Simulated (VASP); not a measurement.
Wanted: the native input for a VASP 6.6.1 run.

| Item | Value |
| --- | --- |
| Task | relaxation of cell and atoms |
| Functional | LDA |
| Potentials or basis | VASP PAW LDA potentials, release 64 (Li_sv) |
| Cutoff | 600 eV |
| k mesh | 16 × 16 × 9 |
| Occupations | fermi-dirac, width 0.08 eV |
| Spin | no spin polarisation |
| Target pressure | 5.6 GPa |
| Dipole correction | no |
| Further INCAR settings | ALGO = Normal; EDIFF = 1e-07; IBRION = 2; EDIFFG = -0.005; NSW = 60; ISIF = 3 |

The structure of Li lies in POSCAR:

```
Li
1.0
    2.7637395234      0.0000000000      0.0000000000
   -1.3818697617      2.3934686367      0.0000000000
    0.0000000000      0.0000000000      4.4772580280
Li
2
Direct
    0.3333333333      0.6666666667      0.2500000000
    0.6666666667      0.3333333333      0.7500000000
```

This isn't the form of Li at room conditions, which is bcc.

These files were run (other wordings do the same):

INCAR

```
PREC = Accurate
ENCUT = 600
EDIFF = 1E-7
ISMEAR = -1
SIGMA = 0.08
LREAL = F
LASPH = T
NELM = 60
ALGO = Normal
ISIF = 3
LWAVE = F
LCHARG = F
IBRION = 2
NSW = 60
EDIFFG = -0.005
PSTRESS = 56.0
```

KPOINTS

```
regular mesh
0
Gamma
  16 16 9
```

Potentials or basis: VASP PAW LDA potentials, release 64 (Li_sv).

Launch:

```bash
$ cat potpaw_LDA.64/Li_sv/POTCAR > POTCAR
$ mpirun -np 1 vasp_std > vasp.out
```

It gave:

```
Relaxed volume                                             : 14.72 Å³/atom
Relaxed cell                                               : a = 2.744 Å, b = 2.744 Å, c = 4.513 Å, α = 90.00°, β = 90.00°, γ = 120.00°
Space group after relaxing (to 0.1 Å)                      : P6_3/mmc (No. 194)
Energy change on relaxing (the run minimises the enthalpy) : +2.9 meV/atom
Ionic steps                                                : 6
Pressure after relaxing                                    : 5.6 GPa
Band gap on the k mesh                                     : zero (bands 3 and 4 overlap by 4.48 eV)
```

Caveat: the cutoff is under 1.25 times the usual one of these potentials, so pressure, stress and relaxed cells hold a basis-set (Pulay) error; the cell is relaxed towards a set pressure, so the run minimises the enthalpy, not the energy.

It took 38 s on 1 thread of Intel(R) Xeon(R) 6975P-C (Granite Rapids), with other jobs on the host, peak memory 0.14 GiB.
